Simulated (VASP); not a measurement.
B3As5:

```
B As
1.0
     5.19857    0.00000    0.00000
     0.00000    5.19857    0.00000
     0.00000    0.00000    6.30613
B As
3 5
Direct
  0.50000 0.50000 0.50000
  0.00000 0.00000 0.50000
  0.50000 0.50000 0.00000
  0.00000 0.50000 0.50000
  0.50000 0.00000 0.50000
  0.00000 0.00000 0.00000
  0.00000 0.50000 0.00000
  0.50000 0.00000 0.00000
```

The cell was generated, and may not be a known phase.

| Property | Result |
| --- | --- |
| Program | VASP 6.6.1 |
| Task | relaxation of cell and atoms |
| Functional | PBE |
| Potentials or basis | VASP PAW PBE potentials, release 64 (B, As) |
| Cutoff | 500 eV |
| k mesh | 3 × 3 × 3 |
| Occupations | gaussian, width 0.2 eV |
| Spin | no spin polarisation |

At the start: pressure -14.1 GPa; volume 21.30 Å³/atom.

Task: How do energy, volume and symmetry change on relaxing?

Result: Over 12 steps the energy falls by 382.5 meV/atom and the volume is 15.17 Å³/atom (-28.8 %); space group P4/mmm (No. 123, to 0.1 Å) before and after.

The path:
```tsv
step	energy change (eV)	largest force (eV/Å)	pressure (GPa)	volume (Å³)
1	0.0000	0.0000	-14.09	170.42
2	-2.2995	0.0000	1.13	128.20
3	-2.3149	0.0000	-0.85	130.65
4	-2.4789	0.0000	-0.65	127.53
5	-2.7860	0.0000	1.01	121.14
6	-1.4386	0.0000	20.94	107.29
7	-2.9110	0.0000	2.37	119.08
8	-2.8358	0.0000	8.17	113.32
9	-2.9822	0.0000	4.25	116.79
10	-3.0236	0.0000	0.65	120.66
11	-3.0438	0.0000	1.85	119.20
12	-3.0597	0.0000	-0.09	121.40
```

Final structure:
```xyz
8
Lattice="4.9047 0.0000 0.0000 0.0000 4.9047 0.0000 0.0000 0.0000 5.0464" Properties=species:S:1:pos:R:3 pbc="T T T"
B     2.4524    2.4524    2.5232
B     4.9047    4.9047    2.5232
B     2.4524    2.4524    0.0000
As    0.0000    2.4524    2.5232
As    2.4524    4.9047    2.5232
As    4.9047    0.0000    0.0000
As    0.0000    2.4524    5.0464
As    2.4524    4.9047    0.0000
```

Caveat: the k points lie up to 0.43 Å⁻¹ apart in the final cell, too coarse for converged energies and pressures of a metal; the volume moved by over 15 % at a fixed basis, so the end points are rough.

Time and hardware: the PBE cell relaxation behind this (8 atoms in its input) took 6.8 min (wall time) on one MPI rank of Intel Xeon 8481C. Launch command: `mpirun -np 1 vasp_std > vasp.out`. The host was shared with other jobs, which can slow a run.
